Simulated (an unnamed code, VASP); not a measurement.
Two plane-wave programs on HfO2

The input POSCAR:

```
HfO2
1.0
    3.6482265184      0.0000000000      0.0000000000
    0.0000000000      3.6482265184      0.0000000000
    0.0000000000      0.0000000000      5.3062688950
Hf O
2 4
Direct
    0.5000000000      0.5000000000      0.5000000000
    0.0000000000      0.0000000000      0.0000000000
    0.0000000000      0.5000000000      0.6850382061
    0.5000000000      0.0000000000      0.8149617939
    0.5000000000      0.0000000000      0.3149617939
    0.0000000000      0.5000000000      0.1850382061
```

File INCAR.step1:

```
SYSTEM = HfO2
  PREC = Accurate
  ENCUT = 520
  EDIFF = 1E-5
  ISMEAR = 0
  SIGMA = 0.01
  LREAL = .False.
  LASPH = .True.
  NELM = 60
  ALGO = Normal
  ISIF = 2
  LWAVE = .True.
  LCHARG = .False.
  GGA = PE
  NBANDS = 31
  KPAR = 2
```

File INCAR.step2:

```
SYSTEM = HfO2
  PREC = Accurate
  ENCUT = 520
  EDIFF = 1E-6
  ISMEAR = 0
  SIGMA = 0.01
  LREAL = .False.
  LASPH = .True.
  NELM = 60
  ALGO = Normal
  ISIF = 2
  LWAVE = .False.
  LCHARG = .False.
  GGA = PE
  LHFCALC = .True.
  HFSCREEN = 0.2079
  PRECFOCK = Fast
  ISTART = 1
  NBANDS = 31
  KPAR = 2
```

KPOINTS

```
regular mesh
0
Gamma
  4 4 4
  0 0 0
```

Input for the unnamed code:

```yaml
crystal:
  lattice:
    - [3.6482265184, 0.0, 0.0]
    - [0.0, 3.6482265184, 0.0]
    - [0.0, 0.0, 5.306268895]
  atoms:
    - { symbol: Hf, position: [0.5, 0.5, 0.5] }
    - { symbol: Hf, position: [0.0, 0.0, 0.0] }
    - { symbol: O, position: [0.0, 0.5, 0.6850382061] }
    - { symbol: O, position: [0.5, 0.0, 0.8149617939] }
    - { symbol: O, position: [0.5, 0.0, 0.3149617939] }
    - { symbol: O, position: [0.0, 0.5, 0.1850382061] }
kpoints:
  mp_grid: { grid: [4, 4, 4] }
  band_path:
    path:
      - [0.0, 0.0, 0.0]
      - [0.0, 0.5, 0.0]
      - [0.5, 0.5, 0.0]
      - [0.0, 0.0, 0.5]
      - [0.0, 0.5, 0.5]
      - [0.5, 0.5, 0.5]
      - [0.239583, 0.239583, 0.0]
    npoints: 1
hamiltonian:
  xc: hse06
scf:
  occupations: { method: fixed }
  n_extra_bands: 5
output:
  forces: true
  stress: true
  eigenvalues: true
```

Change from the starting cell: hydrostatic strain +2.0%.

Alike in both runs: task single point; functional HSE06; k mesh 4 × 4 × 4; no spin polarisation.

|  | VASP | unnamed code |
| --- | --- | --- |
| version | VASP 6.6.1 | unnamed code |
| potentials or method | VASP PAW PBE potentials, release 64 (Hf_pv, O) | plane waves, PAW |
| plane-wave cutoff (eV) | 520 | 420 |
| occupations | gaussian, width 0.01 eV | fixed |
| valence electrons in the cell | 44 | 76 |

The unnamed code gave:

```
gap on the k mesh at the Fermi level (eV)                     : 6.25
pressure (GPa)                                                : -10.7
traceless stress, the component that is largest in VASP (GPa) : 3.24
rms of the force components (eV/Å)                            : 0.011
```

Question: Estimate VASP's values.

Answer: gap on the k mesh at the Fermi level (eV): 6.13; pressure (GPa): -14.6; traceless stress, the component that is largest in VASP (GPa): 3.73; rms of the force components (eV/Å): 0.041.

Atom by atom the forces differ by 0.052 eV/Å (rms over components). One of these differences is far larger than is usual between the two programs; its cause wasn't traced. VASP's potentials hold 44 valence electrons a cell and the unnamed code's 76, so a difference there can come from the potentials and not from the codes. The unnamed code's warnings: stress exchange threshold loose, stress scf threshold loose.

The k mesh is coarse, so the values compare programs but aren't converged. Spin-orbit coupling is off throughout.

Cost of the runs:

- unnamed code: 88 s of wall time on 1 NVIDIA H100 GPU, with 2 threads of an AMD EPYC 7R13 (Zen 3).

Each run was timed once on a shared host, so it is rough. A run may also have computed things that aren't shown. The unnamed code was a development build.
